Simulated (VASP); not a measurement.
Input of a VASP 6.6.1 run:

Contents of INCAR:

```
SYSTEM = SbP
ALGO = Normal
DIPOL = 0.5 0.5 0.256
EDIFF = 1E-6
ENCUT = 400
GGA = PE
GGA_COMPAT = .False.
IDIPOL = 3
ISIF = 2
ISMEAR = 0
IVDW = 12
LASPH = .True.
LCHARG = .False.
LDIPOL = .True.
LREAL = .False.
LWAVE = .False.
NBANDS = 12
NELM = 120
NELMDL = -8
PREC = Accurate
SIGMA = 0.05
```

KPOINTS

```
k-points
0
Gamma
  9 9 1
  0 0 0
```

The input POSCAR:

```
SbP
1.0
    3.6961359909      0.0000000000      0.0000000000
   -1.8480679954      3.2009476640      0.0000000000
    0.0000000000      0.0000000000     20.3851452595
P Sb
1 1
Direct
    0.3333333333      0.6666666667      0.2915148533
    0.6666666667      0.3333333333      0.2207489789
```

Potentials or basis: VASP PAW PBE potentials, release 64 (P, Sb).

Launch:

```console
$ cat potpaw_PBE.64/P/POTCAR potpaw_PBE.64/Sb/POTCAR > POTCAR
$ mpirun -np 1 vasp_std > vasp.out
```

Predict the band gap on the k mesh.

1.67 eV, indirect (least direct gap 2.21 eV).

Predict the largest force.

0.050 eV/Å.

Forces on the atoms (eV/Å):
```
P    0.000  0.000  0.050
Sb   0.000  0.000 -0.050
```

Caveat: spin-orbit coupling is left out, which moves the levels of the heavy elements.

Time and hardware: the PBE+D3(BJ) single point behind this (2 atoms in its input) took 64 s (wall time) on one MPI rank of Intel Xeon 8259CL. The host was shared with other jobs.
